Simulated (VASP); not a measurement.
Pt:

```
Pt
1.0
     2.76067    0.00000    0.00000
    -1.38033    2.39081    0.00000
     0.00000    0.00000    4.79213
Pt
2
Cartesian
  1.3803 0.7969 3.5941
  0.0000 1.5939 1.1980
```

This isn't the form of Pt at room conditions, which is fcc.

| Property | Result |
| --- | --- |
| Program | VASP 6.6.1 |
| Task | relaxation of cell and atoms |
| Functional | LDA |
| Potentials or basis | VASP PAW LDA potentials, release 64 (Pt) |
| Cutoff | 500 eV |
| k mesh | 12 × 12 × 4 |
| Occupations | gaussian, width 0.1 eV |
| Spin | no spin polarisation |

At the start: pressure -14.9 GPa; volume 15.81 Å³/atom.

**Question.** How do energy, volume and symmetry change on relaxing?

**Answer.** Over 6 steps the energy falls by 44.4 meV/atom and the volume is 14.91 Å³/atom (-5.7 %); space group P6_3/mmc (No. 194, to 0.1 Å) before and after.

The path:
```
step  energy change (eV)  largest force (eV/Å)  pressure (GPa)  volume (Å³)
   1              0.0000                0.0000          -14.87        31.63
   2              0.7976                0.0000           75.01        25.37
   3             -0.0877                0.0000           -1.10        29.96
   4             -0.0880                0.0000           -0.28        29.88
   5             -0.0880                0.0000            0.06        29.84
   6             -0.0888                0.0000            0.09        29.83
```

Final structure:
```
Pt
1.0
     2.71179    0.00000    0.00000
    -1.35590    2.34848    0.00000
     0.00000    0.00000    4.68320
Pt
2
Direct
  0.66667 0.33333 0.75000
  0.33333 0.66667 0.25000
```

Run time: the LDA cell relaxation behind this (2 atoms in its input) took 70 s on one MPI rank of Intel Xeon 8481C. Command: `mpirun -np 1 vasp_std > vasp.out`. The host was shared, so the time is rough.
